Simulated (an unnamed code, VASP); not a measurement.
**Two plane-wave programs on CrSeS**

Contents of INCAR:

```
SYSTEM = CrSeS
PREC     = Accurate       ! precision mode
ENCUT    = 400            ! plane-wave cutoff, eV
EDIFF    = 1E-6           ! SCF threshold, eV
ISMEAR   = 0              ! smearing method
SIGMA    = 0.01           ! smearing width, eV
LREAL    = .False.        ! projectors in reciprocal space
LASPH    = .True.         ! aspherical terms in the spheres
NELM     = 120            ! most SCF steps
ALGO     = Normal         ! electronic algorithm
ISIF     = 2              ! what is computed and relaxed
LWAVE    = .False.        ! write WAVECAR
LCHARG   = .True.         ! write CHGCAR
LDIPOL   = .True.       
IDIPOL   = 3            
DIPOL    = 0.5 0.5 0.297
LELF     = .True.         ! ELF
LVHAR    = .True.       
LVACPOTAV= .True.       
NBANDS   = 19             ! bands
GGA_COMPAT= .False.      
NELMDL   = -8
```

Contents of KPOINTS:

```
Automatic mesh
0
Gamma
  12 12 1
  0 0 0
```

Contents of POSCAR:

```
CrSeS
1.0
    3.1245472748      0.0000000000      0.0000000000
   -1.5622736374      2.7059373153      0.0000000000
    0.0000000000      0.0000000000     30.2576682784
Cr S Se
1 1 1
Direct
    0.3333333333      0.6666666667      0.2994059186
    0.6666666667      0.3333333333      0.3461663648
    0.6666666667      0.3333333333      0.2467634959
```

Input for the unnamed code:

```yaml
crystal:
  lattice:
    - [3.1245472748, 0.0, 0.0]
    - [-1.5622736374, 2.7059373153, 0.0]
    - [0.0, 0.0, 30.2576682784]
  atoms:
    - { symbol: Cr, position: [0.3333333333, 0.6666666667, 0.2994059186] }
    - { symbol: S, position: [0.6666666667, 0.3333333333, 0.3461663648] }
    - { symbol: Se, position: [0.6666666667, 0.3333333333, 0.2467634959] }
  periodic: [true, true, false]
kpoints:
  mp_grid: { grid: [12, 12, 1] }
  band_path:
    path: [[0.0, 0.0, 0.0], [0.5, 0.0, 0.0], [0.3333333333, 0.3333333333, 0.0]]
    npoints: 1
hamiltonian:
  xc: lda
scf:
  occupations: { method: fixed }
  n_extra_bands: 4
output:
  forces: true
  stress: true
  eigenvalues: true
```

Alike in both runs: task single point; functional LDA; k mesh 12 × 12 × 1; no spin polarisation.

|  | VASP | unnamed code |
| --- | --- | --- |
| version | VASP 6.6.1 | unnamed code |
| potentials or method | VASP PAW LDA potentials, release 64 (Cr_pv, S, Se) | plane waves, PAW |
| plane-wave cutoff (eV) | 400 | 420 |
| occupations | gaussian, width 0.01 eV | fixed |
| valence electrons in the cell | 24 | 36 |

The unnamed code gave:

- gap on the k mesh at the Fermi level (eV): 0.78
- rms of the force components (eV/Å): 0.187

Estimate VASP's values.

gap on the k mesh at the Fermi level (eV): 0.78; rms of the force components (eV/Å): 0.181.

LDA's correlation is that of Perdew and Zunger in VASP and of Perdew and Wang (1992) in the unnamed code. Atom by atom the forces differ by 0.018 eV/Å (rms over components). VASP's potentials hold 24 valence electrons a cell and the unnamed code's 36, so a difference there can come from the potentials and not from the codes.

How long it took:

|  | unnamed code | VASP |
| --- | --- | --- |
| wall time | 3.6 s | not given |
| run on | 4 threads | 1 core |
| processor | Arm Neoverse V2 | Intel Xeon 6975P-C (Granite Rapids) |
| launch command | `dft run input.yaml --threads 4 --pin off --max-ram 5529MiB --backend cpu --events-out ev --progress --plain --runs-dir out` | `mpirun -np 1 vasp_std > vasp.out` |

Each run was timed once on a host shared with other jobs, which can slow it. A run may also have computed things that aren't shown. The unnamed code was a development build. These times show the scale of the cost.
